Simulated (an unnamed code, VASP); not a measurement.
## One calculation of ZnTeH4N2, two programs

File INCAR:

```
SYSTEM = ZnTeH4N2
ALGO = Normal
EDIFF = 1E-8
ENCUT = 520
GGA = PE
ISIF = 2
ISMEAR = -1
LASPH = .TRUE.
LCHARG = .FALSE.
LEFG = .TRUE.
LREAL = Auto
LWAVE = .FALSE.
NBANDS = 46
NELM = 100
PREC = Accurate
SIGMA = 0.05
```

KPOINTS

```
k-points
0
G
  7 5 4
  0 0 0
```

POSCAR

```
ZnTeH4N2
1.0
    4.2222000000      0.0000000000      0.0000000000
    0.0000000000      6.9057000000      0.0000000000
   -1.1333912842      0.0000000000      7.2146166778
Zn Te H N
2 2 8 4
Direct
    0.7668000000      0.9555000000      0.5505000000
    0.2332000000      0.4555000000      0.4495000000
    0.7830500000      0.3284000000      0.6273600000
    0.2169500000      0.8284000000      0.3726400000
    0.8142000000      0.7061000000      0.8068000000
    0.1858000000      0.2061000000      0.1932000000
    0.0315000000      0.8628000000      0.8731000000
    0.9685000000      0.3628000000      0.1269000000
    0.6020000000      0.0404000000      0.9186000000
    0.3980000000      0.5404000000      0.0814000000
    0.7532000000      0.8815000000      0.0581000000
    0.2468000000      0.3815000000      0.9419000000
    0.8310000000      0.8360000000      0.8168000000
    0.1690000000      0.3360000000      0.1832000000
    0.6060000000      0.9040000000      0.9323000000
    0.3940000000      0.4040000000      0.0677000000
```

Input for the unnamed code:

```yaml
crystal:
  lattice:
    - [4.2222, 0.0, 0.0]
    - [0.0, 6.9057, 0.0]
    - [-1.1333912842, 0.0, 7.2146166778]
  atoms:
    - { symbol: Zn, position: [0.7668, 0.9555, 0.5505] }
    - { symbol: Zn, position: [0.2332, 0.4555, 0.4495] }
    - { symbol: Te, position: [0.78305, 0.3284, 0.62736] }
    - { symbol: Te, position: [0.21695, 0.8284, 0.37264] }
    - { symbol: H, position: [0.8142, 0.7061, 0.8068] }
    - { symbol: H, position: [0.1858, 0.2061, 0.1932] }
    - { symbol: H, position: [0.0315, 0.8628, 0.8731] }
    - { symbol: H, position: [0.9685, 0.3628, 0.1269] }
    - { symbol: H, position: [0.602, 0.0404, 0.9186] }
    - { symbol: H, position: [0.398, 0.5404, 0.0814] }
    - { symbol: H, position: [0.7532, 0.8815, 0.0581] }
    - { symbol: H, position: [0.2468, 0.3815, 0.9419] }
    - { symbol: "N", position: [0.831, 0.836, 0.8168] }
    - { symbol: "N", position: [0.169, 0.336, 0.1832] }
    - { symbol: "N", position: [0.606, 0.904, 0.9323] }
    - { symbol: "N", position: [0.394, 0.404, 0.0677] }
kpoints:
  mp_grid: { grid: [7, 5, 4] }
scf:
  occupations: { method: fermi_dirac, width: 0.05 }
hamiltonian:
  xc: pbe
  pseudopotentials: { kind: paw }
output:
  forces: true
  stress: true
  populations: true
  efg:
    quadrupole_moments_barn: { Zn: 0.122, H: 0.00285783, "N": 0.02044 }
    contact_densities: true
  write_density: true
  write_potential: true
  elf: true
  volumetric_format: npy
```

Alike in both runs: task electric field gradients; functional PBE; k mesh 7 × 5 × 4; occupations fermi-dirac, width 0.05 eV; no spin polarisation.

|  | VASP | unnamed code |
| --- | --- | --- |
| version | VASP 6.6.1 | unnamed code |
| potentials or method | VASP PAW PBE potentials, release 64 (Zn, Te, H, N) | plane-wave PAW, scalar-relativistic |
| plane-wave cutoff (eV) | 520 | 420 |
| valence electrons in the cell | 64 | 84 |

|  | VASP | unnamed code | unnamed code less VASP |
| --- | --- | --- | --- |
| gap on the k mesh at the Fermi level (eV) | 2.34 | 2.34 | +0.002 |
| pressure (GPa) | 11.3 | 11.2 | -0.09 |
| traceless stress, the component that is largest in VASP (GPa) | 6.79 | 6.73 | -0.057 |
| rms of the force components (eV/Å) | 3.096 | 3.066 | -0.0301 |
| size of Vzz on the site where it differs most (V/Å²) | 132.3 | 141.1 | +8.78 |

Atom by atom the forces differ by 0.041 eV/Å (rms over components). One of these differences is far larger than is usual between the two programs; its cause wasn't traced. With one functional, cell and mesh, what is left measures potentials, basis and numerics. VASP's potentials hold 64 valence electrons a cell and the unnamed code's 84, so a difference there can come from the potentials and not from the codes.

Spin-orbit coupling is off throughout.

Time and hardware:

- unnamed code: 83 s of wall time on 1 thread of an Arm Neoverse V2, started by `dft run input.yaml --threads 1 --pin off --max-ram 3072MiB --backend cpu --events-out ev --progress --plain --runs-dir out`.

Each time is that of a single run on a shared host, so it is rough. A time includes anything else that the run computed. The unnamed code was a development build. These times show the scale of the cost.
